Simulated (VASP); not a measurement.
Runs of VASP 6.6.1 on Tl. The structure is that of space group Fd-3m (No. 227), or close to it. The cells are those of the table. This isn't the form of Tl at room conditions, which is hcp.

```csv
task,cell,k mesh,cutoff (eV),gap on the mesh (eV),pressure (GPa)
single point,"a = 4.984 Å, angles 60.0°, 2 atoms",4 × 4 × 4,520,none,(a)
single point,"a = 4.595 Å, angles 60.0°, 2 atoms",6 × 6 × 6,520,none,7.8
relaxation of cell and atoms,"relaxed from a = 4.595 Å, angles 60.0°, 2 atoms",4 × 4 × 4,600,none,-0.1
single point,"a = 5.028 Å, angles 60.0°, 2 atoms",14 × 14 × 14,520,none,0.0
```

Alike in all rows: level PBE; potentials or basis VASP PAW PBE potentials, release 64 (Tl_d); no spin polarisation; smearing gaussian 0.1 eV.

Estimate the missing entries.

(a) 0.1.

Caveats: some runs use coarse meshes; spin-orbit coupling is left out, which moves the levels of the heavy elements; the cell stands under pressure (at least some runs).

A k mesh can miss the band edges, and the runs leave out spin-orbit coupling on Tl.

A gap of «none» marks levels without a gap at the run's occupations.

Wall-clock times with 2 atoms in the input: PBE single point (3 runs), 9 to 73 s each; PBE cell relaxation, 19 s. They ran on one MPI rank of Intel Xeon 6975P-C (Granite Rapids). Launch command: `mpirun -np 1 vasp_std > vasp.out`. The times give a sense of scale, and aren't a controlled comparison. The hosts were shared with other jobs.
